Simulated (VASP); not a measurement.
# Fe (Im-3m) in VASP: single point with PBE

Aim: the single point of Fe with PBE.

All numbers are computed with VASP 6.6.1; they aren't measurements. Logs are shortened: lines on timing, memory, paths and dates and some standing lists are left out, and cuts for length are marked.

## 1. The cell of the first run

It takes space group Im-3m (No. 229, cubic). The conventional cell has a = 2.886 Å, b = 2.886 Å, c = 2.886 Å, α = 90.00°, β = 90.00°, γ = 90.00°. Within 3.3 Å of Fe (site symmetry m-3m) lie 14 Fe at 2.50 to 2.89 Å.

## 2. Single point, PBE, collinear spin, ferromagnetic start

File INCAR:

```
ALGO     = Normal         # electronic algorithm
EDIFF    = 1E-6           # SCF threshold, eV
ENCUT    = 600            # plane-wave cutoff, eV
GGA      = PE             # functional
GGA_COMPAT= False        
ISIF     = 2              # what is computed and relaxed
ISMEAR   = -1             # smearing method
ISPIN    = 2              # spin polarisation
LASPH    = True           # aspherical terms in the spheres
LCHARG   = False          # write CHGCAR
LMAXMIX  = 4              # l up to which the mixer works
LORBIT   = 11             # projections on sites
LREAL    = False          # projectors in reciprocal space
LWAVE    = False          # write WAVECAR
MAGMOM   = 2.4            # initial moments
NBANDS   = 14             # bands
NELM     = 200            # most SCF steps
PREC     = Accurate       # precision mode
SIGMA    = 0.05           # smearing width, eV
```

File KPOINTS:

```
k-points
0
Gamma
  11 11 11
```

File POSCAR:

```
Fe
1.0
   -1.4430000000      1.4430000000      1.4430000000
    1.4430000000     -1.4430000000      1.4430000000
    1.4430000000      1.4430000000     -1.4430000000
Fe
1
Direct
    0.0000000000      0.0000000000      0.0000000000
```

Potentials or basis: VASP PAW PBE potentials, release 64 (Fe).

On the command line:

```sh
$ cat potpaw_PBE.64/Fe/POTCAR > POTCAR
$ mpirun -np 1 vasp_std > vasp.out
```

OUTCAR:

```text
EDIFF = 1E-6
   ENCUT = 600
   GGA = PE
   ISIF = 2
   ISMEAR = -1
   ISPIN = 2
   LASPH = True
   LORBIT = 11
   LREAL = False
   NELM = 200
   PREC = Accurate

 ion  position               nearest neighbor table
   1  0.000  0.000  0.000-

  LATTYP: Found a body centered cubic cell.
 ALAT       =     2.8860000000

  Lattice vectors:

 A1 = (  -1.4430000000,   1.4430000000,   1.4430000000)
 A2 = (   1.4430000000,  -1.4430000000,   1.4430000000)
 A3 = (   1.4430000000,   1.4430000000,  -1.4430000000)

Analysis of symmetry for initial positions (statically):
=====================================================================
 Subroutine PRICEL returns:
 Original cell was already a primitive cell.

 Routine SETGRP: Setting up the symmetry group for a
 body centered cubic supercell.

 Subroutine GETGRP returns: Found 48 space group operations
 (whereof 48 operations were pure point group operations)
 out of a pool of 48 trial point group operations.

The static configuration has the point symmetry O_h .

Analysis of symmetry for dynamics (positions and initial velocities):
=====================================================================
 Subroutine PRICEL returns:
 Original cell was already a primitive cell.

 Routine SETGRP: Setting up the symmetry group for a
 body centered cubic supercell.

 Subroutine GETGRP returns: Found 48 space group operations
 (whereof 48 operations were pure point group operations)
 out of a pool of 48 trial point group operations.

The dynamic configuration has the point symmetry O_h .

Analysis of structural, dynamic, and magnetic symmetry:
=====================================================================
 Subroutine PRICEL returns:
 Original cell was already a primitive cell.

 Routine SETGRP: Setting up the symmetry group for a
 body centered cubic supercell.

 Subroutine GETGRP returns: Found 48 space group operations
 (whereof 48 operations were pure point group operations)
 out of a pool of 48 trial point group operations.

The overall configuration has the point symmetry O_h .

 Subroutine INISYM returns: Found 48 space group operations
 (whereof 48 operations are pure point group operations),
 and found     1 'primitive' translations

----------------------------------------------------------------------------------------

                                     Primitive cell

  volume of cell :      12.0187

  direct lattice vectors                    reciprocal lattice vectors
    -1.443000000  1.443000000  1.443000000     0.000000000  0.346500347  0.346500347
     1.443000000 -1.443000000  1.443000000     0.346500347  0.000000000  0.346500347
[... 124 lines left out ...]
  ext. energy  EPLUGINS =         0.00000000
  ---------------------------------------------------
  free energy    TOTEN  =        -8.22526953 eV

  energy without entropy =       -8.21685038  energy(sigma->0) =       -8.22105996

 E-fermi :   5.1979     XC(G=0): -12.7990

 val. band max:        5.1597766076   @ k =  -0.4545  -0.4545   0.3636
 cond. band min:       5.2090675777   @ k =  -0.4545  -0.4545   0.2727
 fundamental gap:      0.0492909701
 Fermi energy:         5.1978537968

 spin component 1

 k-point     1 :       0.0000    0.0000    0.0000
  band No.  band energies     occupation
      1      -2.8424      1.00000
      2       3.0496      1.00000
      3       3.0496      1.00000
      4       3.0496      1.00000
      5       4.1590      1.00000
      6       4.1590      1.00000
      7      29.7349      0.00000
      8      29.7349      0.00000
      9      29.7349      0.00000
     10      34.4638      0.00000
     11      34.4638      0.00000
     12      36.4548      0.00000
     13      36.4877      0.00000
     14      36.5584      0.00000
[... 379 lines left out ...]
      3       3.0951      1.00000
      4       4.3025      1.00000
      5       4.3884      1.00000
      6       9.5745      0.00000
      7      12.4648      0.00000
      8      17.1762      0.00000
      9      20.1992      0.00000
     10      34.0704      0.00000
     11      38.6292      0.00000
     12      39.1659      0.00000
     13      44.6811      0.00000
     14      44.8024      0.00000

 [... further k-points ...]

 spin component 2

 k-point     1 :       0.0000    0.0000    0.0000
  band No.  band energies     occupation
      1      -2.6871      1.00000
      2       5.0565      0.94411
      3       5.0566      0.94398
      4       5.0566      0.94397
      5       6.9755      0.00000
      6       6.9756      0.00000
      7      29.4517      0.00000
      8      29.4517      0.00000
      9      29.4517      0.00000
     10      34.6295      0.00000
     11      34.6295      0.00000
     12      37.1197      0.00000
     13      37.1198      0.00000
     14      37.1246      0.00000
[... 379 lines left out ...]
      3       4.3702      1.00000
      4       7.0254      0.00000
      5       7.2238      0.00000
      6      10.7398      0.00000
      7      13.6578      0.00000
      8      17.8390      0.00000
      9      20.7784      0.00000
     10      34.1190      0.00000
     11      38.6571      0.00000
     12      39.6341      0.00000
     13      44.7181      0.00000
     14      45.4653      0.00000

 [... further k-points ...]

------------------------ aborting loop because EDIFF is reached ----------------------------------------

  FORCE on cell =-STRESS in cart. coord.  units (eV):
  Direction    XX          YY          ZZ          XY          YZ          ZX
  --------------------------------------------------------------------------------------
  -------------------------------------------------------------------------------------
  Total       -0.7297130     -0.7297130     -0.7297130      0.0000000     -0.0000000      0.0000000
  in kB      -97.2755430    -97.2755430    -97.2755430      0.0000000     -0.0000000      0.0000000
  external PRESSURE =     -97.2755430 kB  Pullay stress =       0.0000000 kB

 VOLUME and BASIS-vectors are now :
 -----------------------------------------------------------------------------
  energy-cutoff  :      600.00
  volume of cell :       12.02
      direct lattice vectors                 reciprocal lattice vectors
    -1.443000000  1.443000000  1.443000000     0.000000000  0.346500347  0.346500347
     1.443000000 -1.443000000  1.443000000     0.346500347  0.000000000  0.346500347
     1.443000000  1.443000000 -1.443000000     0.346500347  0.346500347  0.000000000

 POSITION                                       TOTAL-FORCE (eV/Angst)
 -----------------------------------------------------------------------------------
      0.00000      0.00000      0.00000        -0.000000     -0.000000      0.000000
 -----------------------------------------------------------------------------------
    total drift:                                0.000000     -0.000000      0.000000

  FREE ENERGIE OF THE ION-ELECTRON SYSTEM (eV)
  ---------------------------------------------------
  free  energy   TOTEN  =        -8.2252695323 eV

  energy  without entropy=       -8.2168503838  energy(sigma->0) =       -8.22105996

 total charge

# of ion       s       p       d       tot
------------------------------------------
    1        0.465   0.491   6.203   7.158

 magnetization (x)

# of ion       s       p       d       tot
------------------------------------------
    1       -0.013  -0.054   2.354   2.286
```

OSZICAR:

```text
N       E                     dE             d eps       ncg     rms          rms(c)
DAV:   1     0.233645893986E+02    0.23365E+02   -0.42071E+03  3430   0.773E+02
DAV:   2    -0.820816793714E+01   -0.31573E+02   -0.29161E+02  3406   0.137E+02
DAV:   3    -0.924629626496E+01   -0.10381E+01   -0.10304E+01  3828   0.252E+01
DAV:   4    -0.924988998055E+01   -0.35937E-02   -0.35934E-02  3640   0.131E+00
DAV:   5    -0.924990793895E+01   -0.17958E-04   -0.17958E-04  3832   0.966E-02    0.108E+01
DAV:   6    -0.833838426039E+01    0.91152E+00   -0.11500E+01  3886   0.387E+01    0.647E+00
DAV:   7    -0.823788280241E+01    0.10050E+00   -0.94601E-01  3856   0.106E+01    0.354E+00
DAV:   8    -0.823232295966E+01    0.55598E-02   -0.78768E-03  3640   0.522E-01    0.137E+00
DAV:   9    -0.822540766517E+01    0.69153E-02   -0.61586E-03  4258   0.375E-01    0.338E-01
DAV:  10    -0.822524285727E+01    0.16481E-03   -0.89404E-04  3624   0.196E-01    0.938E-02
DAV:  11    -0.822526956811E+01   -0.26711E-04   -0.70346E-05  3742   0.739E-02    0.469E-02
DAV:  12    -0.822526953228E+01    0.35831E-07   -0.16367E-06  3324   0.140E-02
   1 F= -.82252695E+01 E0= -.82210600E+01  d E =-.841915E-02  mag=     2.2790
```

It took 19 s on 1 thread of Intel Xeon 8481C, shared host; peak memory 0.14 GiB.

What came out:

| Property | Result |
| --- | --- |
| Free energy | -8.2253 eV |
| Pressure | -9.7 GPa |
| Net moment | 2.28 μB per cell |
| Site moments | Fe +2.29 μB |
| Valence electrons inside the program's atomic spheres | Fe 7.16 |

Caveat: the cell stands under tension.
